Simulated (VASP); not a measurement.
B4N3, 7 atoms in the cell. It takes space group P-62m (No. 189, hexagonal). The conventional cell has a = 4.343 Å, b = 4.343 Å, c = 6.210 Å, α = 90.00°, β = 90.00°, γ = 120.00°. Within 1.9 Å of B (site symmetry m2m) lie 3 N at 1.45 Å. B (site symmetry -62m) has 12 N at 3.43 to 4.25 Å and 18 B at 3.43 to 4.34 Å within 4.5 Å. N (site symmetry m2m) has 3 B at 1.45 Å within 1.9 Å. 

- Program: VASP 6.6.1
- Task: single point
- Functional: PBE
- Potentials or basis: VASP PAW PBE potentials, release 64 (B, N)
- Cutoff: 520 eV
- k mesh: 12 × 12 × 6
- Occupations: gaussian, width 0.1 eV
- Spin: collinear spin
- Starting moments: [0.0, 0.0, 0.0, 0.78, 0.0, 0.0, 0.0] μB
- Dipole correction: no
- Further INCAR settings: ALGO = Normal; EDIFF = 1e-06; NBANDS = 26

Potentials or basis: VASP PAW PBE potentials, release 64 (B, N).

Launch:

```bash
$ cat potpaw_PBE.64/B/POTCAR potpaw_PBE.64/N/POTCAR > POTCAR
$ mpirun -np 1 vasp_std > vasp.out
```

Hardware: 1 thread of Intel(R) Xeon(R) Platinum 8488C (Sapphire Rapids), with other jobs on the host.

Q: How long does it take, and how much memory?

A: Run time: 6.7 min on 1 thread of Intel(R) Xeon(R) Platinum 8488C (Sapphire Rapids), on a shared host, peak memory 0.43 GiB. Counts: scf iterations 16, k points 76.
